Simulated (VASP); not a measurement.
# Y (P6_3/mmc) in VASP: notebook

Y is run at these levels: PBE; tasks: relaxation of cell and atoms.

Everything below comes from runs of VASP 6.6.1. Logs are shortened: lines on timing, memory, paths and dates and some standing lists are left out, and cuts for length are marked.

## 1. The cell of the first run

The structure is hexagonal, space group P6_3/mmc (No. 194). The conventional cell has a = 3.653 Å, b = 3.653 Å, c = 5.698 Å, α = 90.00°, β = 90.00°, γ = 120.00°. Within 4.7 Å of Y (site symmetry -6m2) lie 12 Y at 3.54 to 3.65 Å.

## 2. Relaxation of cell and atoms, PBE

Contents of INCAR:

```
SYSTEM = Y
PREC     = Accurate       ! precision mode
ENCUT    = 600            ! plane-wave cutoff, eV
EDIFF    = 1E-7           ! SCF threshold, eV
ISMEAR   = -1             ! smearing method
SIGMA    = 0.1            ! smearing width, eV
LREAL    = .FALSE.        ! projectors in reciprocal space
LASPH    = .TRUE.         ! aspherical terms in the spheres
NELM     = 80             ! most SCF steps
ALGO     = Normal         ! electronic algorithm
ISIF     = 3              ! what is computed and relaxed
LWAVE    = .FALSE.        ! write WAVECAR
LCHARG   = .FALSE.        ! write CHGCAR
GGA      = PE             ! functional
IBRION   = 2              ! ionic algorithm
NSW      = 80             ! ionic steps
EDIFFG   = -0.02          ! ionic threshold
```

Contents of KPOINTS:

```
regular mesh
0
G
  15 15 8
  0 0 0
```

Contents of POSCAR:

```
Y
1.0
    3.6533611683      0.0000000000      0.0000000000
   -1.8266805842      3.1639035810      0.0000000000
    0.0000000000      0.0000000000      5.6983253178
Y
2
Direct
    0.3333333333      0.6666666667      0.2500000000
    0.6666666667      0.3333333333      0.7500000000
```

Potentials or basis: VASP PAW PBE potentials, release 64 (Y_sv).

The run is started by

```
cat potpaw_PBE.64/Y_sv/POTCAR > POTCAR
mpirun -np 1 vasp_std > vasp.out
```

OUTCAR:

```text
SYSTEM = Y
   PREC = Accurate
   ENCUT = 600
   EDIFF = 1E-7
   ISMEAR = -1
   LREAL = .FALSE.
   LASPH = .TRUE.
   NELM = 80
   ISIF = 3
   GGA = PE
   IBRION = 2
   NSW = 80
   EDIFFG = -0.02

 ion  position               nearest neighbor table
   1  0.333  0.667  0.250-   2 3.54   2 3.54   2 3.54   2 3.54   2 3.54   2 3.54
   2  0.667  0.333  0.750-   1 3.54   1 3.54   1 3.54   1 3.54   1 3.54   1 3.54

  LATTYP: Found a hexagonal cell.
 ALAT       =     3.6533611683
 C/A-ratio  =     1.5597486959

  Lattice vectors:

 A1 = (   3.6533611683,   0.0000000000,   0.0000000000)
 A2 = (  -1.8266805842,   3.1639035810,   0.0000000000)
 A3 = (   0.0000000000,   0.0000000000,   5.6983253178)

Analysis of symmetry for initial positions (statically):
=====================================================================
 Subroutine PRICEL returns:
 Original cell was already a primitive cell.

 Routine SETGRP: Setting up the symmetry group for a
 hexagonal supercell.

 Subroutine GETGRP returns: Found 24 space group operations
 (whereof 12 operations were pure point group operations)
 out of a pool of 24 trial point group operations.

The static configuration has the point symmetry D_3d.
 The point group associated with its full space group is D_6h.

Analysis of symmetry for dynamics (positions and initial velocities):
=====================================================================
 Subroutine PRICEL returns:
 Original cell was already a primitive cell.

 Routine SETGRP: Setting up the symmetry group for a
 hexagonal supercell.

 Subroutine GETGRP returns: Found 24 space group operations
 (whereof 12 operations were pure point group operations)
 out of a pool of 24 trial point group operations.

The dynamic configuration has the point symmetry D_3d.
 The point group associated with its full space group is D_6h.

 Subroutine INISYM returns: Found 24 space group operations
 (whereof 12 operations are pure point group operations),
 and found     1 'primitive' translations

----------------------------------------------------------------------------------------

                                     Primitive cell

  volume of cell :      65.8663

  direct lattice vectors                    reciprocal lattice vectors
     3.653361168  0.000000000  0.000000000     0.273720542  0.158032629  0.000000000
    -1.826680584  3.163903581  0.000000000     0.000000000  0.316065257  0.000000000
     0.000000000  0.000000000  5.698325318     0.000000000  0.000000000  0.175490156

  length of vectors
     3.653361168  3.653361168  5.698325318     0.316065257  0.316065257  0.175490156

  position of ions in fractional coordinates (direct lattice)
     0.333333333  0.666666667  0.250000000
     0.666666667  0.333333333  0.750000000

  ion indices of the primitive-cell ions
   primitive index   ion index
                 1           1
                 2           2

----------------------------------------------------------------------------------------

 KPOINTS: regular mesh

Automatic generation of k-mesh.
 Grid dimensions read from file:
 generate k-points for:   15   15    8

 Generating k-lattice:

  Cartesian coordinates                     Fractional coordinates (reciprocal lattice)
     0.018248036  0.010535509  0.000000000     0.066666667  0.000000000  0.000000000
     0.000000000  0.021071017  0.000000000     0.000000000  0.066666667  0.000000000
     0.000000000  0.000000000  0.021936270     0.000000000  0.000000000  0.125000000

  Length of vectors
     0.021071017  0.021071017  0.021936270

  Shift w.r.t. Gamma in fractional coordinates (k-lattice)
     0.000000000  0.000000000  0.000000000

 Subroutine IBZKPT returns following result:
 ===========================================

[... 55 lines left out ...]
   POTIM  = 0.5000    time-step for ionic-motion
   TEBEG  =    0.0;   TEEND  =   0.0 temperature during run
   PSTRESS=    0.0 pullay stress
   NELECT =      22.0000    total number of electrons
   NUPDOWN=      -1.0000    fix difference up-down
   EMIN   =  10.00;   EMAX   =-10.00  energy-range for DOS
   EFERMI =   0.00;   METHOD = LEGACY
   ISMEAR =    -1;   SIGMA  =   0.10  broadening in eV -4-tet -1-fermi 0-gaus
   EFERMI_NEDOS =   21; number of points for ismear=-14 and -15
   IALGO  =     38    algorithm
   IMIX   =      4    mixing-type and parameters
     AMIX     =   0.40;   BMIX     =  1.00
     AMIX_MAG =   1.60;   BMIX_MAG =  1.00
  volume/ion in A,a.u.               =      32.93       222.24
  Fermi-wavevector in a.u.,A,eV,Ry     =   1.135868  2.146480 17.554197  1.290197
  Thomas-Fermi vector in A             =   2.272573
   LORBIT       =      0    0 simple, 1 ext, 2 COOP (PROOUT), +10 PAW based schemes
   GGA     = PE    functional components
   LHFCALC =     F    Hartree Fock is set to
   AEXX    =    0.0000 exact exchange contribution
   IVDW    =     0    specifies the selected vdW correction
   LEPSILON=     F    determine dielectric tensor
   LRPA    =     F    only Hartree local field effects (RPA)
 conjugate gradient relaxation of ions
 non-spin polarized calculation
  energy-cutoff  :      600.00
  volume of cell :       65.87
 maximum number of plane-waves:      2226
 NGX is ok and might be reduce to    30

--------------------------------------- Ionic step        1  -------------------------------------------

 number of electron      22.0000001 magnetization

 Free energy of the ion-electron system (eV)
  ---------------------------------------------------
  ext. energy  EPLUGINS =         0.00000000
  ---------------------------------------------------
  free energy    TOTEN  =       -12.92928789 eV

  energy without entropy =      -12.80781422  energy(sigma->0) =      -12.86855105

------------------------ aborting loop because EDIFF is reached ----------------------------------------

  FORCE on cell =-STRESS in cart. coord.  units (eV):
  Direction    XX          YY          ZZ          XY          YZ          ZX
  --------------------------------------------------------------------------------------
  -------------------------------------------------------------------------------------
  Total       -0.0505864     -0.0505864     -0.0248880      0.0000000     -0.0000000     -0.0000000
  in kB       -1.2305001     -1.2305001     -0.6053935      0.0000000     -0.0000000     -0.0000000
  external PRESSURE =      -1.0221312 kB  Pullay stress =       0.0000000 kB

 VOLUME and BASIS-vectors are now :
 -----------------------------------------------------------------------------
  energy-cutoff  :      600.00
  volume of cell :       65.87
      direct lattice vectors                 reciprocal lattice vectors
     3.653361168  0.000000000  0.000000000     0.273720542  0.158032629  0.000000000
    -1.826680584  3.163903581  0.000000000     0.000000000  0.316065257  0.000000000
     0.000000000  0.000000000  5.698325318     0.000000000  0.000000000  0.175490156

 POSITION                                       TOTAL-FORCE (eV/Angst)
 -----------------------------------------------------------------------------------
     -0.00000      2.10927      1.42458         0.000000     -0.000000      0.000000
      1.82668      1.05463      4.27374        -0.000000      0.000000      0.000000
 -----------------------------------------------------------------------------------
    total drift:                               -0.000000      0.000000     -0.000000

  FREE ENERGIE OF THE ION-ELECTRON SYSTEM (eV)
  ---------------------------------------------------
  free  energy   TOTEN  =       -12.9292878854 eV

  energy  without entropy=      -12.8078142207  energy(sigma->0) =      -12.86855105

--------------------------------------- Ionic step        2  -------------------------------------------

 number of electron      22.0000001 magnetization

 Free energy of the ion-electron system (eV)
  ---------------------------------------------------
  ext. energy  EPLUGINS =         0.00000000
  ---------------------------------------------------
  free energy    TOTEN  =       -12.92934498 eV

  energy without entropy =      -12.80804727  energy(sigma->0) =      -12.86869613

 E-fermi :   2.9985     XC(G=0):  -9.4280

 val. band max:        2.9984347810   @ k =   0.2000   0.0667   0.0000
 cond. band min:       2.9987900460   @ k =   0.3333   0.2667   0.3750
 fundamental gap:      0.0003552650
 Fermi energy:         2.9985029392

 k-point     1 :       0.0000    0.0000    0.0000
  band No.  band energies     occupation
      1     -39.6844      2.00000
      2     -39.6096      2.00000
      3     -19.9652      2.00000
      4     -19.4867      2.00000
      5     -19.4867      2.00000
      6     -19.3950      2.00000
      7     -19.3950      2.00000
      8     -19.3625      2.00000
      9      -1.6862      2.00000
     10       1.1532      2.00000
     11       3.9210      0.00020
     12       4.7461      0.00000
     13       4.7461      0.00000
     14       5.0888      0.00000
[... 401 lines left out ...]
      2     -39.6026      2.00000
      3     -19.8185      2.00000
      4     -19.7167      2.00000
      5     -19.6727      2.00000
      6     -19.6650      2.00000
      7     -19.5516      2.00000
      8     -19.5321      2.00000
      9       1.8171      1.99999
     10       2.2701      1.99863
     11       2.2881      1.99836
     12       2.6439      1.94396
     13       4.1409      0.00002
     14       4.2625      0.00001
     15       5.2132      0.00000

 [... further k-points ...]
[... 5 lines left out ...]
  --------------------------------------------------------------------------------------
  -------------------------------------------------------------------------------------
  Total        0.0050723      0.0050723      0.0162708     -0.0000000     -0.0000000     -0.0000000
  in kB        0.1237577      0.1237577      0.3969892     -0.0000000     -0.0000000     -0.0000000
  external PRESSURE =       0.2148349 kB  Pullay stress =       0.0000000 kB

 VOLUME and BASIS-vectors are now :
 -----------------------------------------------------------------------------
  energy-cutoff  :      600.00
  volume of cell :       65.67
      direct lattice vectors                 reciprocal lattice vectors
     3.648903292  0.000000000 -0.000000000     0.274054947  0.158225698  0.000000000
    -1.824451646  3.160042947 -0.000000000    -0.000000000  0.316451395  0.000000000
     0.000000000 -0.000000000  5.694904431     0.000000000  0.000000000  0.175595572

 POSITION                                       TOTAL-FORCE (eV/Angst)
 -----------------------------------------------------------------------------------
     -0.00000      2.10670      1.42373        -0.000000      0.000000      0.000000
      1.82445      1.05335      4.27118         0.000000     -0.000000      0.000000
 -----------------------------------------------------------------------------------
    total drift:                               -0.000000      0.000000     -0.000000

  FREE ENERGIE OF THE ION-ELECTRON SYSTEM (eV)
  ---------------------------------------------------
  free  energy   TOTEN  =       -12.9293449778 eV

  energy  without entropy=      -12.8080472727  energy(sigma->0) =      -12.86869613

 reached required accuracy - stopping structural energy minimisation
```

Wall time 4.5 min (1 thread of Intel Xeon 8259CL, shared host); peak memory 0.33 GiB.

What came out:

```yaml
Free_energy: -12.9293 eV
Relaxed_volume: 32.83 Å³/atom
Relaxed_cell: a = 3.649 Å, b = 3.649 Å, c = 5.695 Å, α = 90.00°, β = 90.00°, γ = 120.00°
Space_group_after_relaxing_to_0.1_Å: P6_3/mmc (No. 194)
Energy_gained_by_relaxing: 0.0 meV/atom
Ionic_steps: 2
Pressure_after_relaxing: 0.0 GPa
Band_gap_on_the_k_mesh: zero (bands 11 and 12 overlap by 1.44 eV)
```

Final structure:
```cif
data_structure
_symmetry_space_group_name_H-M 'P 1'
_symmetry_Int_Tables_number 1
_cell_length_a 3.6489
_cell_length_b 3.6489
_cell_length_c 5.6949
_cell_angle_alpha 90.000
_cell_angle_beta 90.000
_cell_angle_gamma 120.000
_cell_volume 65.67
loop_
_atom_site_label
_atom_site_type_symbol
_atom_site_fract_x
_atom_site_fract_y
_atom_site_fract_z
_atom_site_occupancy
Y1 Y 0.33333 0.66667 0.25000 1
Y2 Y 0.66667 0.33333 0.75000 1
```

Levels at points of the mesh, in eV from the Fermi level:
| k point | band 8 | band 9 | band 10 | band 11 | band 12 | band 13 | band 14 | band 15 |
| --- | --- | --- | --- | --- | --- | --- | --- | --- |
| (0.00, 0.00, 0.00) | -22.36 | -4.68 | -1.85 | 0.92 | 1.75 | 1.75 | 2.09 | 2.36 |
| (0.00, 0.00, 0.50) | -22.44 | -3.24 | -3.24 | 0.97 | 0.97 | 1.66 | 1.66 | 1.66 |

## 3. Relaxation of cell and atoms, PBE

Contents of INCAR:

```
SYSTEM = Y
  ALGO = Normal
  EDIFF = 1E-6
  EDIFFG = -0.02
  ENCUT = 600
  GGA = PE
  IBRION = 2
  ISIF = 3
  ISMEAR = -1
  LASPH = .TRUE.
  LCHARG = .FALSE.
  LREAL = .FALSE.
  LWAVE = .FALSE.
  NELM = 100
  NSW = 80
  PREC = Accurate
  SIGMA = 0.1
```

Contents of KPOINTS:

```
k-points
0
G
  15 15 8
  0 0 0
```

Contents of POSCAR:

```
Y
1.0
    3.6000000000      0.0000000000      0.0000000000
   -1.8000000000      3.1176914536      0.0000000000
    0.0000000000      0.0000000000      5.8788000000
Y
2
Direct
    0.3333333333      0.6666666667      0.2500000000
    0.6666666667      0.3333333333      0.7500000000
```

Potentials or basis: VASP PAW PBE potentials, release 64 (Y_sv).

The run is started by

```
cat potpaw_PBE.64/Y_sv/POTCAR > POTCAR
mpirun -np 1 vasp_std > vasp.out
```

Wall time 7.6 min (1 thread of Intel Xeon 8259CL, shared host); peak memory 0.33 GiB.

It converged, with:

| Property | Result |
| --- | --- |
| Free energy | -12.9293 eV |
| Relaxed volume | 32.91 Å³/atom |
| Relaxed cell | a = 3.651 Å, b = 3.651 Å, c = 5.700 Å, α = 90.00°, β = 90.00°, γ = 120.00° |
| Space group after relaxing (to 0.1 Å) | P6_3/mmc (No. 194) |
| Energy gained by relaxing | 7.7 meV/atom |
| Ionic steps | 5 |
| Pressure after relaxing | -0.1 GPa |
| Band gap on the k mesh | zero (bands 11 and 12 overlap by 1.44 eV) |

Step by step:
```csv
step,energy change (eV),largest force (eV/Å),pressure (GPa),volume (Å³)
1,0.0000,0.0000,-0.16,65.98
2,-0.0122,0.0000,0.03,65.65
3,-0.0152,0.0000,0.19,65.40
4,-0.0152,0.0000,0.20,65.38
5,-0.0154,0.0000,-0.06,65.81
```

Final structure:
```
CELL_PARAMETERS angstrom
3.65142 0.00000 0.00000
-1.82571 3.16222 0.00000
0.00000 0.00000 5.69952
ATOMIC_POSITIONS crystal
Y 0.33333 0.66667 0.25000
Y 0.66667 0.33333 0.75000
```

Levels at points of the mesh, in eV from the Fermi level:
```
           k point  band 9  band 10  band 11  band 12  band 13  band 14
(0.00, 0.00, 0.00)   -4.68    -1.84     0.92     1.75     1.75     2.09
(0.00, 0.00, 0.50)   -3.24    -3.24     0.97     0.97     1.66     1.66
```
